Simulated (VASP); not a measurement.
Input of a VASP 6.6.1 run:

The input INCAR:

```
SYSTEM = Be7Te
PREC     = Accurate       ! precision mode
ENCUT    = 600            ! plane-wave cutoff, eV
EDIFF    = 1E-6           ! SCF threshold, eV
ISMEAR   = 0              ! smearing method
SIGMA    = 0.1            ! smearing width, eV
LREAL    = .False.        ! projectors in reciprocal space
LASPH    = .True.         ! aspherical terms in the spheres
NELM     = 120            ! most SCF steps
ALGO     = Normal         ! electronic algorithm
ISIF     = 2              ! what is computed and relaxed
LWAVE    = .False.        ! write WAVECAR
LCHARG   = .False.        ! write CHGCAR
GGA      = PE             ! functional
NBANDS   = 20             ! bands
GGA_COMPAT= .False.
```

The input KPOINTS:

```
Automatic mesh
0
Gamma
  4 4 4
  0 0 0
```

File POSCAR:

```
Be7Te
1.0
    4.0059996793      0.0000000000      0.0000000000
   -0.1905894147      4.1448442876      0.0000000000
   -1.2505257778     -1.2437400541      5.6544805049
Be Te
7 1
Direct
    0.5142669514      0.1248368454      0.0379196197
    0.3029365264      0.7823541232      0.6590101669
    0.3879929050      0.4387124671      0.3480847944
    0.1880003355      0.9422639207      0.3451642235
    0.4911558455      0.2744101777      0.6740048200
    0.8857381717      0.3425082682      0.4096323805
    0.7324003443      0.8632520072      0.4906557763
    0.0734735902      0.5625054205      0.9566016086
```

Potentials or basis: VASP PAW PBE potentials, release 64 (Be, Te).

Command:

```console
$ cat potpaw_PBE.64/Be/POTCAR potpaw_PBE.64/Te/POTCAR > POTCAR
$ mpirun -np 1 vasp_std > vasp.out
```

Estimate the band gap on the k mesh.

zero (bands 10 and 11 overlap by 0.97 eV).

Predict the largest force.

0.250 eV/Å.

Stress tensor (GPa, compression positive):
```
 0.73 -0.25  0.69
-0.25  0.10 -0.10
 0.69 -0.10 -0.25
```

Caveat: the k points lie up to 0.40 Å⁻¹ apart, too coarse for converged energies and pressures of a metal; spin-orbit coupling is left out, which moves the levels of the heavy elements.

The PBE single point behind this (8 atoms in its input) needed 71 s of wall time on one MPI rank of Intel Xeon (Emerald Rapids). The host was shared with other jobs.
